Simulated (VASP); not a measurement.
# YPdCl5 (P4/mmm) in VASP: notebook

The runs below take YPdCl5 through single point, relaxation of cell and atoms, with PBE.

Everything below comes from runs of VASP 6.6.1. Logs are shortened: lines on timing, memory, paths and dates and some standing lists are left out, and cuts for length are marked.

### 1 The cell of the first run

The structure is tetragonal, space group P4/mmm (No. 123). Conventional cell: a = 4.350 Å, b = 4.350 Å, c = 9.450 Å, α = 90.00°, β = 90.00°, γ = 90.00°. Y (site symmetry 4/mmm) has 8 Cl at 2.73 Å within 3.6 Å. Pd (site symmetry 4/mmm) has 12 Cl at 3.08 to 3.76 Å within 4.0 Å. Within 3.6 Å of Cl (site symmetry 2mm) lie 2 Y at 2.73 Å and 5 Cl at 3.08 to 3.32 Å. Cl (site symmetry 4/mmm) has 4 Pd at 3.08 Å and 8 Cl at 3.76 Å within 4.0 Å.

### 2 Single point, PBE, collinear spin

INCAR

```
SYSTEM = YPdCl5
ALGO = Normal ; EDIFF = 1E-6
ENCUT = 520 ; GGA = PE
ISIF = 2 ; ISMEAR = 0
ISPIN = 2 ; KPAR = 4
LASPH = .True. ; LCHARG = .False.
LMAXMIX = 4 ; LORBIT = 11
LREAL = .False. ; LWAVE = .False.
MAGMOM = 0 1.02 0 0 0 0 0.22 ; NBANDS = 41
NELM = 150 ; PREC = Accurate
SIGMA = 0.1
```

KPOINTS

```
k-points
0
Gamma
  10 10 4
  0 0 0
```

POSCAR

```
YPdCl5
1.0
    4.3502720191      0.0000000000      0.0000000000
    0.0000000000      4.3502720191      0.0000000000
    0.0000000000      0.0000000000      9.4498080834
Y Pd Cl
1 1 5
Direct
    0.0000000000      0.0000000000      0.5000000000
    0.5000000000      0.5000000000      0.0000000000
    0.5000000000      0.0000000000      0.6754279698
    0.0000000000      0.5000000000      0.6754279698
    0.5000000000      0.0000000000      0.3245720302
    0.0000000000      0.5000000000      0.3245720302
    0.0000000000      0.0000000000      0.0000000000
```

Potentials or basis: VASP PAW PBE potentials, release 64 (Y_sv, Pd, Cl).

Started as:

```console
> cat potpaw_PBE.64/Y_sv/POTCAR potpaw_PBE.64/Pd/POTCAR potpaw_PBE.64/Cl/POTCAR > POTCAR
> mpirun -np 4 vasp_std > vasp.out
```

OUTCAR:

```text
SYSTEM = YPdCl5
   EDIFF = 1E-6
   ENCUT = 520
   GGA = PE
   ISIF = 2
   ISMEAR = 0
   ISPIN = 2
   LASPH = .True.
   LORBIT = 11
   LREAL = .False.
   NELM = 150
   PREC = Accurate

 ion  position               nearest neighbor table
   1  0.000  0.000  0.500-   3 2.73   4 2.73   5 2.73   6 2.73   4 2.73   6 2.73   3 2.73   5 2.73

   2  0.500  0.500  0.000-
   3  0.500  0.000  0.675-   1 2.73   1 2.73
   4  0.000  0.500  0.675-   1 2.73   1 2.73
   5  0.500  0.000  0.325-   1 2.73   1 2.73
   6  0.000  0.500  0.325-   1 2.73   1 2.73
   7  0.000  0.000  0.000-

  LATTYP: Found a simple tetragonal cell.
 ALAT       =     4.3502720191
 C/A-ratio  =     2.1722338378

  Lattice vectors:

 A1 = (   4.3502720191,   0.0000000000,   0.0000000000)
 A2 = (   0.0000000000,   4.3502720191,   0.0000000000)
 A3 = (   0.0000000000,   0.0000000000,   9.4498080834)

Analysis of symmetry for initial positions (statically):
=====================================================================
 Subroutine PRICEL returns:
 Original cell was already a primitive cell.

 Routine SETGRP: Setting up the symmetry group for a
 simple tetragonal supercell.

 Subroutine GETGRP returns: Found 16 space group operations
 (whereof 16 operations were pure point group operations)
 out of a pool of 16 trial point group operations.

The static configuration has the point symmetry D_4h.

Analysis of symmetry for dynamics (positions and initial velocities):
=====================================================================
 Subroutine PRICEL returns:
 Original cell was already a primitive cell.

 Routine SETGRP: Setting up the symmetry group for a
 simple tetragonal supercell.

 Subroutine GETGRP returns: Found 16 space group operations
 (whereof 16 operations were pure point group operations)
 out of a pool of 16 trial point group operations.

The dynamic configuration has the point symmetry D_4h.

Analysis of structural, dynamic, and magnetic symmetry:
=====================================================================
 Subroutine PRICEL returns:
 Original cell was already a primitive cell.

 Routine SETGRP: Setting up the symmetry group for a
 simple tetragonal supercell.

 Subroutine GETGRP returns: Found 16 space group operations
 (whereof 16 operations were pure point group operations)
 out of a pool of 16 trial point group operations.

The overall configuration has the point symmetry D_4h.

 Subroutine INISYM returns: Found 16 space group operations
 (whereof 16 operations are pure point group operations),
 and found     1 'primitive' translations

----------------------------------------------------------------------------------------

                                     Primitive cell

  volume of cell :     178.8364

  direct lattice vectors                    reciprocal lattice vectors
     4.350272019  0.000000000  0.000000000     0.229870683  0.000000000  0.000000000
     0.000000000  4.350272019  0.000000000     0.000000000  0.229870683  0.000000000
     0.000000000  0.000000000  9.449808083     0.000000000  0.000000000  0.105822255

  length of vectors
     4.350272019  4.350272019  9.449808083     0.229870683  0.229870683  0.105822255

  position of ions in fractional coordinates (direct lattice)
     0.000000000  0.000000000  0.500000000
     0.500000000  0.500000000  0.000000000
     0.500000000  0.000000000  0.675427970
     0.000000000  0.500000000  0.675427970
     0.500000000  0.000000000  0.324572030
     0.000000000  0.500000000  0.324572030
     0.000000000  0.000000000  0.000000000

  ion indices of the primitive-cell ions
   primitive index   ion index
                 1           1
                 2           2
                 3           3
                 4           4
[... 36 lines left out ...]
  0.400000  0.000000  0.000000      4.000000
  0.500000  0.000000  0.000000      2.000000
[... 16 lines left out ...]
  0.100000  0.000000  0.250000      8.000000
  0.200000  0.000000  0.250000      8.000000
 [... further k-points ...]
   k-points           NKPTS =     63   k-points in BZ     NKDIM =     63   number of bands    NBANDS=     41
   number of dos      NEDOS =    301   number of ions     NIONS =      7
   total plane-waves  NPLWV =  71680
   dimension x,y,z NGX =    32 NGY =   32 NGZ =   70
   dimension x,y,z NGXF=    64 NGYF=   64 NGZF=  140
   ions per type =               1   1   5
   NGX,Y,Z   is equivalent  to a cutoff of  12.23, 12.23, 12.31 a.u.
   NGXF,Y,Z  is equivalent  to a cutoff of  24.46, 24.46, 24.63 a.u.
 SYSTEM =  YPdCl5
   PREC   = accura    normal or accurate (medium, high low for compatibility)
   ISTART =      0    job   : 0-new  1-cont  2-samecut
   ICHARG =      2    charge: 1-file 2-atom 10-const
   ISPIN  =      2    spin polarized calculation?
   LNONCOLLINEAR =      F non collinear calculations
   LSORBIT =      F    spin-orbit coupling
   LASPH  =      T    aspherical Exc in radial PAW
   ENCUT  =  520.0 eV  38.22 Ry    6.18 a.u.   8.09  8.09 17.57*2*pi/ulx,y,z
   NELM   =    150;   NELMIN=  2; NELMDL= -5     # of ELM steps
   EDIFF  = 0.1E-05   stopping-criterion for ELM
   LREAL  =      F    real-space projection
   EDIFFG = 0.1E-04   stopping-criterion for IOM
   NSW    =      0    number of steps for IOM
   IBRION =     -1    ionic relax: 0-MD 1-quasi-New 2-CG
   NFREE  =      0    steps in history (QN), initial steepest desc. (CG)
   ISIF   =      2    stress and relaxation
   ISYM   =      2    0-nonsym 1-usesym 2-fastsym
   POTIM  = 0.5000    time-step for ionic-motion
   TEBEG  =    0.0;   TEEND  =   0.0 temperature during run
   PSTRESS=    0.0 pullay stress
   NELECT =      56.0000    total number of electrons
   NUPDOWN=      -1.0000    fix difference up-down
   EMIN   =  10.00;   EMAX   =-10.00  energy-range for DOS
   EFERMI =   0.00;   METHOD = LEGACY
   ISMEAR =     0;   SIGMA  =   0.10  broadening in eV -4-tet -1-fermi 0-gaus
   EFERMI_NEDOS =   21; number of points for ismear=-14 and -15
   IALGO  =     38    algorithm
   IMIX   =      4    mixing-type and parameters
     AMIX     =   0.40;   BMIX     =  1.00
     AMIX_MAG =   1.60;   BMIX_MAG =  1.00
  volume/ion in A,a.u.               =      25.55       172.41
  Fermi-wavevector in a.u.,A,eV,Ry     =   1.111695  2.100799 16.814968  1.235865
  Thomas-Fermi vector in A             =   2.248261
   LORBIT       =     11    0 simple, 1 ext, 2 COOP (PROOUT), +10 PAW based schemes
   GGA     = PE    functional components
   LHFCALC =     F    Hartree Fock is set to
   AEXX    =    0.0000 exact exchange contribution
   IVDW    =     0    specifies the selected vdW correction
   LEPSILON=     F    determine dielectric tensor
   LRPA    =     F    only Hartree local field effects (RPA)
 spin polarized calculation
 Gauss-broadening in eV      SIGMA  =   0.10
  energy-cutoff  :      520.00
  volume of cell :      178.84
 maximum number of plane-waves:      4856
   NGX = 17   NGY = 17   NGZ = 35

 number of electron      56.0000010 magnetization       1.2541419

 Free energy of the ion-electron system (eV)
  ---------------------------------------------------
  ext. energy  EPLUGINS =         0.00000000
  ---------------------------------------------------
  free energy    TOTEN  =       -27.38836849 eV

  energy without entropy =      -27.36061022  energy(sigma->0) =      -27.37448935

 E-fermi :   1.1775     XC(G=0):  -8.8232

 val. band max:        1.1748889518   @ k =   0.2000   0.0000   0.5000
 cond. band min:       1.1819842994   @ k =   0.5000   0.0000   0.5000
 fundamental gap:      0.0070953476
 Fermi energy:         1.1775172878

 spin component 1

 k-point     1 :       0.0000    0.0000    0.0000
  band No.  band energies     occupation
      1     -40.3385      1.00000
      2     -20.3907      1.00000
      3     -20.3038      1.00000
      4     -20.3038      1.00000
      5     -13.4109      1.00000
      6     -12.8939      1.00000
[... 1021 lines left out ...]
     39       9.5876      0.00000
     40      10.1707      0.00000

 [... further k-points ...]

 spin component 2

 k-point     1 :       0.0000    0.0000    0.0000
  band No.  band energies     occupation
      1     -40.3387      1.00000
      2     -20.3905      1.00000
      3     -20.3042      1.00000
      4     -20.3042      1.00000
      5     -13.3920      1.00000
      6     -12.8761      1.00000
[... 1021 lines left out ...]
     39       9.6681      0.00000
     40      10.1835      0.00000

 [... further k-points ...]

 [bands above 40 left out]

------------------------ aborting loop because EDIFF is reached ----------------------------------------

  FORCE on cell =-STRESS in cart. coord.  units (eV):
  Direction    XX          YY          ZZ          XY          YZ          ZX
  --------------------------------------------------------------------------------------
  -------------------------------------------------------------------------------------
  Total       -0.0912097     -0.0912097     -0.0859256      0.0000000     -0.0000000      0.0000000
  in kB       -0.8171384     -0.8171384     -0.7697989      0.0000000     -0.0000000      0.0000000
  external PRESSURE =      -0.8013586 kB  Pullay stress =       0.0000000 kB

 VOLUME and BASIS-vectors are now :
 -----------------------------------------------------------------------------
  energy-cutoff  :      520.00
  volume of cell :      178.84
      direct lattice vectors                 reciprocal lattice vectors
     4.350272019  0.000000000  0.000000000     0.229870683  0.000000000  0.000000000
     0.000000000  4.350272019  0.000000000     0.000000000  0.229870683  0.000000000
     0.000000000  0.000000000  9.449808083     0.000000000  0.000000000  0.105822255

 POSITION                                       TOTAL-FORCE (eV/Angst)
 -----------------------------------------------------------------------------------
      0.00000      0.00000      4.72490        -0.000000      0.000000      0.000000
      2.17514      2.17514      0.00000        -0.000000      0.000000      0.000000
      2.17514      0.00000      6.38266        -0.000000      0.000000     -0.001467
      0.00000      2.17514      6.38266        -0.000000      0.000000     -0.001467
      2.17514      0.00000      3.06714        -0.000000     -0.000000      0.001467
      0.00000      2.17514      3.06714         0.000000      0.000000      0.001467
      0.00000      0.00000      0.00000        -0.000000      0.000000      0.000000
 -----------------------------------------------------------------------------------
    total drift:                                0.000000     -0.000000     -0.000000

  FREE ENERGIE OF THE ION-ELECTRON SYSTEM (eV)
  ---------------------------------------------------
  free  energy   TOTEN  =       -27.3883684853 eV

  energy  without entropy=      -27.3606102177  energy(sigma->0) =      -27.37448935

 total charge

# of ion       s       p       d       f       tot
--------------------------------------------------
    1        2.153   6.343   0.818   0.087   9.401
    2        0.114   0.062   8.484   0.000   8.660
    3        1.610   3.510   0.000   0.000   5.121
    4        1.610   3.510   0.000   0.000   5.121
    5        1.610   3.510   0.000   0.000   5.121
    6        1.610   3.510   0.000   0.000   5.121
    7        1.604   3.410   0.000   0.000   5.014
--------------------------------------------------
tot         10.313  23.855   9.302   0.087  43.557

 magnetization (x)

# of ion       s       p       d       f       tot
--------------------------------------------------
    1       -0.000  -0.000  -0.000   0.000  -0.000
    2        0.014   0.003   0.916   0.000   0.933
    3        0.000   0.015   0.000   0.000   0.015
    4        0.000   0.015   0.000   0.000   0.015
    5        0.000   0.015   0.000   0.000   0.015
    6        0.000   0.015   0.000   0.000   0.015
    7        0.006   0.169   0.000   0.000   0.175
--------------------------------------------------
tot          0.022   0.230   0.916   0.000   1.168
```

It took 2.3 min on 4 MPI ranks of Intel Xeon 6975P-C (Granite Rapids), shared host; peak memory 0.8 GiB.

What came out:

```yaml
Free_energy: -27.3884 eV
Pressure: -0.1 GPa
Net_moment: 1.25 μB per cell
Site_moments: Y -0.00; Pd +0.93; Cl +0.01, +0.17 (each value once) μB
Valence_electrons_inside_the_program's_atomic_spheres: Y 9.40; Pd 8.66; Cl 5.12, 5.01 (each value once)
```

Levels at points of the mesh, in eV from the Fermi level:
Spin up:
```csv
k point,band 25,band 26,band 27,band 28,band 29,band 30,band 31,band 32,band 33,band 34
"(0.00, 0.00, 0.00)",-0.63,-0.30,-0.30,-0.28,-0.28,1.85,3.72,4.19,6.32,6.32
"(0.50, 0.00, 0.00)",-0.80,-0.74,-0.64,-0.40,0.01,4.23,4.33,4.62,5.24,5.92
"(0.50, 0.50, 0.00)",-0.77,-0.77,-0.09,0.36,0.49,2.48,4.27,4.65,5.63,5.63
"(0.00, 0.00, 0.50)",-0.65,-0.33,-0.33,-0.26,-0.26,2.22,3.44,4.19,6.28,6.34
"(0.50, 0.00, 0.50)",-0.89,-0.84,-0.55,-0.43,0.00,4.25,4.39,4.63,5.95,5.96
"(0.50, 0.50, 0.50)",-0.83,-0.80,-0.09,0.35,0.50,2.74,3.73,4.69,5.64,5.64
```
Spin down:
| k point | band 23 | band 24 | band 25 | band 26 | band 27 | band 28 | band 29 | band 30 | band 31 | band 32 |
| --- | --- | --- | --- | --- | --- | --- | --- | --- | --- | --- |
| (0.00, 0.00, 0.00) | -0.55 | -0.33 | -0.26 | -0.26 | -0.24 | -0.23 | -0.23 | 2.04 | 3.74 | 4.19 |
| (0.50, 0.00, 0.00) | -1.53 | -0.61 | -0.48 | -0.42 | -0.13 | 0.10 | 0.86 | 4.23 | 4.62 | 4.62 |
| (0.50, 0.50, 0.00) | -0.41 | -0.41 | -0.20 | -0.20 | -0.08 | 0.39 | 0.52 | 2.69 | 4.33 | 4.65 |
| (0.00, 0.00, 0.50) | -0.50 | -0.33 | -0.31 | -0.31 | -0.22 | -0.22 | -0.22 | 2.45 | 3.44 | 4.19 |
| (0.50, 0.00, 0.50) | -1.27 | -1.12 | -0.48 | -0.44 | -0.14 | 0.16 | 0.86 | 4.25 | 4.64 | 4.69 |
| (0.50, 0.50, 0.50) | -0.48 | -0.47 | -0.20 | -0.18 | -0.08 | 0.38 | 0.53 | 3.00 | 3.75 | 4.69 |

### 3 Relaxation of cell and atoms, PBE, collinear spin

This run uses another cell than the first one, of 24.95 Å³/atom.

INCAR

```
SYSTEM = YPdCl5
PREC = Accurate
ENCUT = 600
EDIFF = 1E-6
ISMEAR = 0
SIGMA = 0.1
LREAL = .FALSE.
LASPH = .TRUE.
NELM = 150
ALGO = Normal
ISIF = 3
LWAVE = .FALSE.
LCHARG = .FALSE.
ISPIN = 2
MAGMOM = 0 1.04 0 0 0 0 0.26
LORBIT = 11
LMAXMIX = 4
GGA = PE
IBRION = 2
NSW = 100
EDIFFG = -0.01
KPAR = 4
```

KPOINTS

```
Automatic mesh
0
G
  8 8 4
  0 0 0
```

POSCAR

```
YPdCl5
1.0
    4.3718446837      0.0000000000      0.0000000000
    0.0000000000      4.3718446837      0.0000000000
    0.0000000000      0.0000000000      9.1380174841
Y Pd Cl
1 1 5
Direct
    0.0000000000      0.0000000000      0.5000000000
    0.5000000000      0.5000000000      0.0000000000
    0.5000000000      0.0000000000      0.6806304378
    0.0000000000      0.5000000000      0.6806304378
    0.5000000000      0.0000000000      0.3193695622
    0.0000000000      0.5000000000      0.3193695622
    0.0000000000      0.0000000000      0.0000000000
```

Potentials or basis: VASP PAW PBE potentials, release 64 (Y_sv, Pd, Cl).

Started as:

```console
> cat potpaw_PBE.64/Y_sv/POTCAR potpaw_PBE.64/Pd/POTCAR potpaw_PBE.64/Cl/POTCAR > POTCAR
> mpirun -np 4 vasp_std > vasp.out
```

Run time: 13 min. Hardware: 4 MPI ranks of Intel Xeon 6975P-C (Granite Rapids), shared host; peak memory 0.8 GiB.

Results (log left out):

```
Free energy                                           : -27.3883 eV
Relaxed volume                                        : 25.39 Å³/atom
Relaxed cell                                          : a = 4.346 Å, b = 4.346 Å, c = 9.413 Å, α = 90.00°, β = 90.00°, γ = 90.00°
Space group after relaxing (to 0.1 Å)                 : P4/mmm (No. 123)
Energy gained by relaxing                             : 0.8 meV/atom
Ionic steps                                           : 11
Pressure after relaxing                               : 0.0 GPa
Largest force after relaxing                          : 0.004 eV/Å
Net moment                                            : 1.26 μB per cell
Site moments                                          : Y -0.00; Pd +0.93; Cl +0.02, +0.17 (each value once) μB
Valence electrons inside the program's atomic spheres : Y 9.40; Pd 8.66; Cl 5.12, 5.01 (each value once)
```

Forces in eV/Å, atoms in the order of the input:
```
Y    0.000  0.000  0.000
Pd   0.000  0.000  0.000
Cl   0.000  0.000 -0.004
Cl   0.000  0.000 -0.004
Cl   0.000  0.000  0.004
Cl   0.000  0.000  0.004
Cl   0.000  0.000  0.000
```

The path:
| step | energy change (eV) | largest force (eV/Å) | pressure (GPa) | volume (Å³) |
| --- | --- | --- | --- | --- |
| 1 | 0.0000 | 0.0051 | -0.04 | 174.66 |
| 2 | -0.0008 | 0.0126 | 0.00 | 174.50 |
| 3 | -0.0013 | 0.0217 | 0.06 | 174.31 |
| 4 | -0.0011 | 0.0398 | 0.18 | 173.92 |
| 5 | -0.0014 | 0.0282 | 0.11 | 174.17 |
| 6 | -0.0020 | 0.0394 | 0.04 | 174.65 |
| 7 | -0.0024 | 0.0640 | -0.13 | 175.68 |
| 8 | -0.0026 | 0.0613 | -0.11 | 175.77 |
| 9 | -0.0033 | 0.0531 | -0.10 | 176.06 |
| 10 | -0.0043 | 0.0370 | -0.06 | 176.62 |
| 11 | -0.0053 | 0.0040 | 0.02 | 177.75 |

Final structure:
```
Y Pd Cl
1.0
     4.34553    0.00000    0.00000
     0.00000    4.34553    0.00000
     0.00000    0.00000    9.41293
Y Pd Cl
1 1 5
Direct
  0.00000 0.00000 0.50000
  0.50000 0.50000 0.00000
  0.50000 0.00000 0.67632
  0.00000 0.50000 0.67632
  0.50000 0.00000 0.32368
  0.00000 0.50000 0.32368
  0.00000 0.00000 0.00000
```

Levels at points of the mesh, in eV from the Fermi level:
Spin up:
```csv
k point,band 26,band 27,band 28,band 29,band 30,band 31,band 32,band 33
"(0.00, 0.00, 0.00)",-0.31,-0.31,-0.29,-0.29,1.85,3.71,4.18,6.30
"(0.50, 0.00, 0.00)",-0.74,-0.63,-0.40,0.03,4.22,4.35,4.60,5.23
"(0.50, 0.50, 0.00)",-0.76,-0.09,0.35,0.48,2.47,4.27,4.64,5.63
"(0.00, 0.00, 0.50)",-0.35,-0.35,-0.27,-0.27,2.25,3.41,4.18,6.31
"(0.50, 0.00, 0.50)",-0.83,-0.54,-0.42,0.03,4.25,4.42,4.62,5.93
"(0.50, 0.50, 0.50)",-0.81,-0.09,0.34,0.49,2.74,3.70,4.68,5.63
```
Spin down:
| k point | band 24 | band 25 | band 26 | band 27 | band 28 | band 29 | band 30 | band 31 |
| --- | --- | --- | --- | --- | --- | --- | --- | --- |
| (0.00, 0.00, 0.00) | -0.33 | -0.26 | -0.26 | -0.24 | -0.22 | -0.22 | 2.05 | 3.74 |
| (0.50, 0.00, 0.00) | -0.61 | -0.47 | -0.42 | -0.13 | 0.11 | 0.87 | 4.22 | 4.60 |
| (0.50, 0.50, 0.00) | -0.41 | -0.20 | -0.20 | -0.08 | 0.39 | 0.52 | 2.68 | 4.33 |
| (0.00, 0.00, 0.50) | -0.33 | -0.32 | -0.32 | -0.22 | -0.22 | -0.22 | 2.47 | 3.42 |
| (0.50, 0.00, 0.50) | -1.12 | -0.46 | -0.44 | -0.14 | 0.17 | 0.86 | 4.25 | 4.62 |
| (0.50, 0.50, 0.50) | -0.46 | -0.20 | -0.18 | -0.08 | 0.38 | 0.53 | 3.01 | 3.72 |

(Continued in part 2 of 2.)
